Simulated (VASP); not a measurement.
# SiO2 (P1) in VASP: notebook, part 2 of 2

VASP 6.6.1. The steps go on from the part before.

### 6 Single point, PBE+D3(BJ)

This run uses another cell than the first one, of 10.09 Å³/atom.

INCAR

```
PREC     = Accurate       # precision mode
ENCUT    = 600            # plane-wave cutoff, eV
EDIFF    = 1E-6           # SCF threshold, eV
ISMEAR   = 0              # smearing method
SIGMA    = 0.05           # smearing width, eV
LREAL    = False          # projectors in reciprocal space
LASPH    = True           # aspherical terms in the spheres
NELM     = 120            # most SCF steps
ALGO     = Normal         # electronic algorithm
ISIF     = 2              # what is computed and relaxed
LWAVE    = False          # write WAVECAR
LCHARG   = False          # write CHGCAR
GGA      = PE             # functional
IVDW     = 12             # dispersion correction
NBANDS   = 34             # bands
GGA_COMPAT= False
```

KPOINTS

```
Automatic mesh
0
Gamma
  6 6 4
```

POSCAR

```
SiO2
1.0
    4.4257334947     -0.4917481661      0.0000000000
   -2.6387331515      4.0786717198      0.0000000000
    0.0000000000      0.0000000000      5.4226224950
Si O
3 6
Direct
    0.4662493943      0.0000000000      0.6666666667
    0.0000000000      0.4662493943      0.3333333333
    0.5337506057      0.5337506057      0.0000000000
    0.2737061067      0.4101938265      0.2200185250
    0.5898061735      0.8635122802      0.8866851916
    0.1364877198      0.7262938933      0.5533518583
    0.4101938265      0.2737061067      0.7799814750
    0.8635122802      0.5898061735      0.1133148084
    0.7262938933      0.1364877198      0.4466481417
```

Potentials or basis: VASP PAW PBE potentials, release 64 (Si, O).

Started as:

```
> cat potpaw_PBE.64/Si/POTCAR potpaw_PBE.64/O/POTCAR > POTCAR
> mpirun -np 1 vasp_std > vasp.out
```

OUTCAR:

```text
PREC = Accurate
   ENCUT = 600
   EDIFF = 1E-6
   ISMEAR = 0
   LREAL = False
   LASPH = True
   NELM = 120
   ISIF = 2
   GGA = PE
   IVDW = 12
 IVDW          = 12

 ion  position               nearest neighbor table
   1  0.466  0.000  0.667-   6 1.35   9 1.49   5 1.62   7 1.62   2 2.69   2 2.74   3 3.02   3 3.06

   2  0.000  0.466  0.333-   9 1.40   4 1.54   6 1.55   8 1.62   1 2.69   1 2.74   3 2.84   3 2.92

   3  0.534  0.534  0.000-   8 1.45   4 1.50   7 1.56   5 1.58   2 2.84   2 2.92   1 3.02   1 3.06

   4  0.274  0.410  0.220-   3 1.50   2 1.54
   5  0.590  0.864  0.887-   3 1.58   1 1.62
   6  0.136  0.726  0.553-   1 1.35   2 1.55
   7  0.410  0.274  0.780-   3 1.56   1 1.62
   8  0.864  0.590  0.113-   3 1.45   2 1.62
   9  0.726  0.136  0.447-   2 1.40   1 1.49

  LATTYP: Found a simple monoclinic cell.
 ALAT       =     4.0074169744
 B/A-ratio  =     1.3531465604
 C/A-ratio  =     1.1111818569
 COS(beta)  =    -0.3443517712

  Lattice vectors:

 A1 = (   1.7870003432,   3.5869235537,   0.0000000000)
 A2 = (   0.0000000000,   0.0000000000,  -5.4226224950)
 A3 = (  -4.4257334947,   0.4917481661,   0.0000000000)

Analysis of symmetry for initial positions (statically):
=====================================================================
 Subroutine PRICEL returns:
 Original cell was already a primitive cell.

 Routine SETGRP: Setting up the symmetry group for a
 simple monoclinic supercell.

 Subroutine GETGRP returns: Found  1 space group operations
 (whereof  1 operations were pure point group operations)
 out of a pool of  4 trial point group operations.

The static configuration has the point symmetry C_1 .

Analysis of symmetry for dynamics (positions and initial velocities):
=====================================================================
 Subroutine PRICEL returns:
 Original cell was already a primitive cell.
[... 146 lines left out ...]
   LORBIT       =      0    0 simple, 1 ext, 2 COOP (PROOUT), +10 PAW based schemes
   GGA     = PE    functional components
   LHFCALC =     F    Hartree Fock is set to
   AEXX    =    0.0000 exact exchange contribution
   IVDW    =    12    specifies the selected vdW correction
   LEPSILON=     F    determine dielectric tensor
   LRPA    =     F    only Hartree local field effects (RPA)
 non-spin polarized calculation
 Gauss-broadening in eV      SIGMA  =   0.05
  energy-cutoff  :      600.00
  volume of cell :       90.85
 maximum number of plane-waves:      3058
   NGX = 17   NGY = 19   NGZ = 21

 number of electron      47.9999995 magnetization

 Free energy of the ion-electron system (eV)
  ---------------------------------------------------
  ext. energy  EPLUGINS =         0.00000000
  ---------------------------------------------------
  free energy    TOTEN  =       -63.92246198 eV

  energy without entropy =      -63.92246198  energy(sigma->0) =      -63.92246198

 E-fermi :   3.5289     XC(G=0): -10.2643

 val. band max:        3.2403786168   @ k =   0.0000   0.5000   0.5000
 cond. band min:       9.8394518291   @ k =   0.0000   0.0000   0.0000
 fundamental gap:      6.5990732123
 Fermi energy:         3.5289382110

 k-point     1 :       0.0000    0.0000    0.0000
  band No.  band energies     occupation
      1     -17.9953      2.00000
      2     -16.1989      2.00000
      3     -15.3181      2.00000
      4     -14.7137      2.00000
      5     -14.4437      2.00000
      6     -13.8175      2.00000
[... 877 lines left out ...]
     33      16.2612      0.00000
     34      16.6780      0.00000

 [... further k-points ...]

------------------------ aborting loop because EDIFF is reached ----------------------------------------

 Edisp (eV)   -1.64303

 E8    (eV) :    -0.5645

  FORCE on cell =-STRESS in cart. coord.  units (eV):
  Direction    XX          YY          ZZ          XY          YZ          ZX
  --------------------------------------------------------------------------------------
  -------------------------------------------------------------------------------------
  Total      40.61553    42.54234    32.37601    22.39962     0.02234    -3.06625
  in kB     716.28717   750.26808   570.97679   395.03508     0.39393   -54.07578
  external pressure =      679.18 kB  Pullay stress =        0.00 kB

 VOLUME and BASIS-vectors are now :
 -----------------------------------------------------------------------------
  energy-cutoff  :      600.00
  volume of cell :       90.85
      direct lattice vectors                 reciprocal lattice vectors
     4.425733495 -0.491748166  0.000000000     0.243451601  0.157503191  0.000000000
    -2.638733151  4.078671720  0.000000000     0.029351928  0.264167351  0.000000000
     0.000000000  0.000000000  5.422622495     0.000000000  0.000000000  0.184412616

 POSITION                                       TOTAL-FORCE (eV/Angst)
 -----------------------------------------------------------------------------------
      2.06350     -0.22928      3.61508         5.717348      9.785072     12.674061
     -1.23031      1.90168      1.80754         0.714698      8.936296     -6.368002
      0.95381      1.91452      0.00000        -3.563878      1.271242     -5.657185
      0.12896      1.53845      1.19308        -0.822550     -1.744004      2.791610
      0.33175      3.23195      4.80816        -0.107719      2.016777     -0.388381
     -1.31244      2.89520      3.00062       -11.011977    -11.415330     -5.666389
      1.09317      0.91465      4.22955        -0.209392     -1.711628     -1.969054
      2.26533      1.98100      0.61446         9.019035      1.330036      3.461719
      2.85423      0.19953      2.42200         0.264436     -8.468460      1.121621
 -----------------------------------------------------------------------------------
    total drift:                               -0.000377      0.000302     -0.000280

  FREE ENERGIE OF THE ION-ELECTRON SYSTEM (eV)
  ---------------------------------------------------
  free  energy   TOTEN  =       -65.5654943132 eV

  energy  without entropy=      -65.5654943132  energy(sigma->0) =      -65.56549431
```

OSZICAR:

```text
N       E                     dE             d eps       ncg     rms          rms(c)
DAV:   1     0.303470608108E+03    0.30347E+03   -0.28715E+04  5168   0.151E+03
DAV:   2    -0.593964138283E+02   -0.36287E+03   -0.35066E+03  6590   0.335E+02
DAV:   3    -0.761884522015E+02   -0.16792E+02   -0.16725E+02  6544   0.741E+01
DAV:   4    -0.763471971173E+02   -0.15874E+00   -0.15865E+00  6288   0.802E+00
DAV:   5    -0.763490520578E+02   -0.18549E-02   -0.18545E-02  6564   0.851E-01    0.333E+01
DAV:   6    -0.642540613051E+02    0.12095E+02   -0.35201E+01  5784   0.345E+01    0.168E+01
DAV:   7    -0.639525819646E+02    0.30148E+00   -0.18901E+00  6520   0.783E+00    0.542E+00
DAV:   8    -0.639139877985E+02    0.38594E-01   -0.13477E-01  6168   0.250E+00    0.218E+00
DAV:   9    -0.639213435729E+02   -0.73558E-02   -0.46677E-02  6296   0.138E+00    0.364E-01
DAV:  10    -0.639219548258E+02   -0.61125E-03   -0.22596E-03  6136   0.304E-01    0.179E-01
DAV:  11    -0.639224214518E+02   -0.46663E-03   -0.64703E-04  5624   0.173E-01    0.477E-02
DAV:  12    -0.639224388838E+02   -0.17432E-04   -0.53230E-05  6574   0.554E-02    0.263E-02
DAV:  13    -0.639224610946E+02   -0.22211E-04   -0.21712E-05  5480   0.299E-02    0.754E-03
DAV:  14    -0.639224619795E+02   -0.88497E-06   -0.12324E-06  4534   0.103E-02
   1 F= -.65565494E+02 E0= -.65565494E+02  d E =-.217942E-17
```

It took 3.7 min on 1 thread of Oxide Virtual Turin-like, shared host; peak memory 0.35 GiB.

What came out:

```yaml
Free_energy: -65.5655 eV
Pressure: 67.9 GPa
Largest_force: 17.002 eV/Å
Band_gap_on_the_k_mesh: 6.60 eV (least direct gap 6.99 eV)
Dispersion_energy_per_atom: -0.183 eV
```

Forces in eV/Å, atoms in the order of the input:
```
Si    5.717   9.785  12.674
Si    0.715   8.936  -6.368
Si   -3.564   1.271  -5.657
O    -0.823  -1.744   2.792
O    -0.108   2.017  -0.388
O   -11.012 -11.415  -5.666
O    -0.209  -1.712  -1.969
O     9.019   1.330   3.462
O     0.264  -8.468   1.122
```

Caveat: the stress differs along the axes, from 57 to 75 GPa; forces of over 1 eV/Å act on the atoms, so gaps and moduli don't describe the material at rest. A k mesh can miss the band edges.

### 7 Summary

| cell | gap on the mesh (eV) | pressure (GPa) | largest force (eV/Å) |
| --- | --- | --- | --- |
| a = 4.729, b = 5.323, c = 5.423 Å, angles 90.0, 90.0, 132.9°, 9 atoms | 5.25 | 37.2 | 18.82 |
| a = 4.697, b = 5.103, c = 5.423 Å, angles 90.0, 90.0, 128.8°, 9 atoms | 5.97 | 29.5 | 11.48 |
| a = 4.209, b = 4.612, c = 5.423 Å, angles 90.0, 90.0, 129.8°, 9 atoms | 7.00 | 125.3 | 25.36 |
| a = 4.487, b = 5.078, c = 5.423 Å, angles 90.0, 90.0, 133.6°, 9 atoms | 5.86 | 78.6 | 27.17 |
| a = 4.453, b = 4.858, c = 5.423 Å, angles 90.0, 90.0, 129.2°, 9 atoms | 6.60 | 67.9 | 17.00 |

Alike in all rows: task single point; level PBE+D3(BJ); potentials or basis VASP PAW PBE potentials, release 64 (Si, O); no spin polarisation; k mesh 6 × 6 × 4; cutoff (eV) 600; smearing gaussian 0.05 eV.

Caveats: forces of over 1 eV/Å act on the atoms, so gaps and moduli don't describe the material at rest; the stress differs along the axes, from 34 to 41 GPa (at least some runs); the stress differs along the axes, from 25 to 33 GPa (at least some runs); the stress differs along the axes, from 108 to 136 GPa (at least some runs); the stress differs along the axes, from 70 to 87 GPa (at least some runs); the stress differs along the axes, from 57 to 75 GPa (at least some runs).

Absolute energies hang on the potentials; compare differences alone.
